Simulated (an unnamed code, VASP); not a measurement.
**One calculation of ZnO, two programs**

The input INCAR:

```
  PREC = Accurate
  ENCUT = 520
  EDIFF = 1E-6
  ISMEAR = 0
  SIGMA = 0.05
  LREAL = F
  LASPH = T
  NELM = 120
  ALGO = Normal
  ISIF = 2
  LWAVE = F
  LCHARG = T
  LDIPOL = T
  IDIPOL = 3
  DIPOL = 0.5 0.5 0.391
  GGA = PE
  IVDW = 12
  LELF = T
  LVHAR = T
  LVACPOTAV = T
  NBANDS = 26
  GGA_COMPAT = F
  NELMDL = -8
```

File KPOINTS:

```
Automatic mesh
0
Gamma
  9 9 1
```

The input POSCAR:

```
ZnO
1.0
    3.2707358126      0.0000000000      0.0000000000
   -1.6353679063      2.8325403027      0.0000000000
    0.0000000000      0.0000000000     17.5000000000
Zn O
2 2
Direct
    0.3333333333      0.6666666667      0.2571428571
    1.0000000000      0.0000000000      0.5257142857
    0.6666666667      0.3333333333      0.2571428571
    1.3333333333     -0.3333333333      0.5257142857
```

Input for the unnamed code:

```yaml
crystal:
  lattice:
    - [3.2707357223, 0.0, 0.0]
    - [-1.6353678612, 2.8325402246, 0.0]
    - [0.0, 0.0, 17.5]
  atoms:
    - { symbol: Zn, position: [0.3333333333, 0.6666666667, 0.2571428571] }
    - { symbol: O, position: [0.6666666667, 0.3333333333, 0.2571428571] }
    - { symbol: Zn, position: [1.0, 0.0, 0.5257142857] }
    - { symbol: O, position: [1.3333333333, -0.3333333333, 0.5257142857] }
basis:
  ecutwfc: 420
kpoints:
  mp_grid: { grid: [9, 9, 1] }
hamiltonian:
  xc: pbe
  dispersion: d3bj
scf:
  occupations: { method: gaussian, width: 0.05 }
output:
  forces: true
  eigenvalues: true
efield:
  axis: 3
  dipole_correction: true
  ramp_width: 0.04
```

Alike in both runs: task single point; functional PBE; dispersion D3(BJ); k mesh 9 × 9 × 1; occupations gaussian, width 0.05 eV; no spin polarisation.

|  | VASP | unnamed code |
| --- | --- | --- |
| version | VASP 6.6.1 | unnamed code |
| potentials or method | VASP PAW PBE potentials, release 64 (Zn, O), cutoff 520 eV | scalar-relativistic, plane waves, PAW |
| valence electrons in the cell | 36 | 36 |

The unnamed code gave:

* gap on the k mesh at the Fermi level (eV): 1.41
* least direct gap on the mesh (eV): 1.41
* rms of the force components (eV/Å): 0.019

Question: Which values does VASP return?

Answer: gap on the k mesh at the Fermi level (eV): 1.42; least direct gap on the mesh (eV): 1.42; rms of the force components (eV/Å): 0.020.

Time and hardware:

- unnamed code: 3.2 s of wall time on 1 thread of an Arm Neoverse V2, started by `dft run input.yaml --threads 1 --pin off --max-ram 3072MiB --backend cpu --events-out ev --progress --plain --runs-dir out`.

Each run was timed once on a host shared with other jobs, which can slow it. A time includes anything else that the run computed. The unnamed code was a development build. These times show the scale of the cost.
